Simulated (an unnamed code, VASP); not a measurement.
**One calculation of Zn3BiO, two programs**

INCAR

```
PREC = Accurate
ENCUT = 600
EDIFF = 1E-6
ISMEAR = 0
SIGMA = 0.1
LREAL = False
LASPH = True
NELM = 100
ALGO = Normal
ISIF = 3
LWAVE = False
LCHARG = False
GGA = PE
IBRION = 2
NSW = 100
EDIFFG = -0.01
```

Contents of KPOINTS:

```
Automatic mesh
0
Gamma
  12 12 8
```

POSCAR

```
Zn3BiO
1.0
    4.9942674462      0.0000000000      0.0000000000
   -2.4971337231      4.3251624817      0.0000000000
    0.0000000000      0.0000000000      4.9317558252
Zn Bi O
3 1 1
Direct
    0.4099787477      0.0000000000      0.0000000000
    0.0000000000      0.4099787477      0.0000000000
    0.5900212523      0.5900212523      0.0000000000
    0.0000000000      0.0000000000      0.5000000000
    0.0000000000      0.0000000000      0.0000000000
```

Input for the unnamed code:

```yaml
crystal:
  lattice:
    - [4.9942674462, 0.0, 0.0]
    - [-2.4971337231, 4.3251624817, 0.0]
    - [0.0, 0.0, 4.9317558252]
  atoms:
    - { symbol: Zn, position: [0.4099787477, 0.0, 0.0] }
    - { symbol: Zn, position: [0.0, 0.4099787477, 0.0] }
    - { symbol: Zn, position: [0.5900212523, 0.5900212523, 0.0] }
    - { symbol: Bi, position: [0.0, 0.0, 0.5] }
    - { symbol: O, position: [0.0, 0.0, 0.0] }
basis:
  ecutwfc: 420
kpoints:
  mp_grid: { grid: [12, 12, 8] }
hamiltonian:
  xc: pbe
scf:
  occupations: { method: gaussian, width: 0.1 }
output:
  forces: true
  stress: true
  eigenvalues: true
relax:
  adjacent_minimum: "off"
  f_tol: 0.01
  max_steps: 80
  cell: { stress_tol: 0.05 }
```

Alike in both runs: task relaxation of cell and atoms; functional PBE; k mesh 12 × 12 × 8; occupations gaussian, width 0.1 eV; no spin polarisation.

```csv
,VASP,unnamed code
version,VASP 6.6.1,unnamed code
potentials or method,"VASP PAW PBE potentials, release 64 (Zn, Bi_d, O)","scalar-relativistic, plane waves, PAW"
plane-wave cutoff (eV),600,420
valence electrons in the cell,57,57
```

VASP gave:

| Property | Result |
| --- | --- |
| gap on the k mesh at the Fermi level, each at its own relaxed structure (eV) | none |
| relaxed volume (Å³/atom) | 21.30 |
| relaxed length of the cell vector where the two differ most in proportion (Å) | 4.956 |

Which values does the unnamed code return?

gap on the k mesh at the Fermi level, each at its own relaxed structure (eV): none; relaxed volume (Å³/atom): 21.28; relaxed length of the cell vector where the two differ most in proportion (Å): 4.962.

A gap of «none» marks a metal or a gap that the smearing closes.

Spin-orbit coupling is off throughout.

Run times:

|  | unnamed code | VASP |
| --- | --- | --- |
| wall time | 6.7 min | not given |
| run on | 1 thread | 1 core |
| processor | Intel Xeon at 2.5 GHz (Skylake/Cascade Lake) | Intel Xeon 8259CL |
| launch command | `dft run input.yaml --threads 1 --pin off --max-ram 2560MiB --backend cpu --events-out ev --progress --plain --runs-dir out` | `mpirun -np 1 vasp_std > vasp.out` |

Each run was timed once on a shared host, so it is rough. The unnamed code's time covers its whole relaxation, of 5 steps. The unnamed code was a development build.
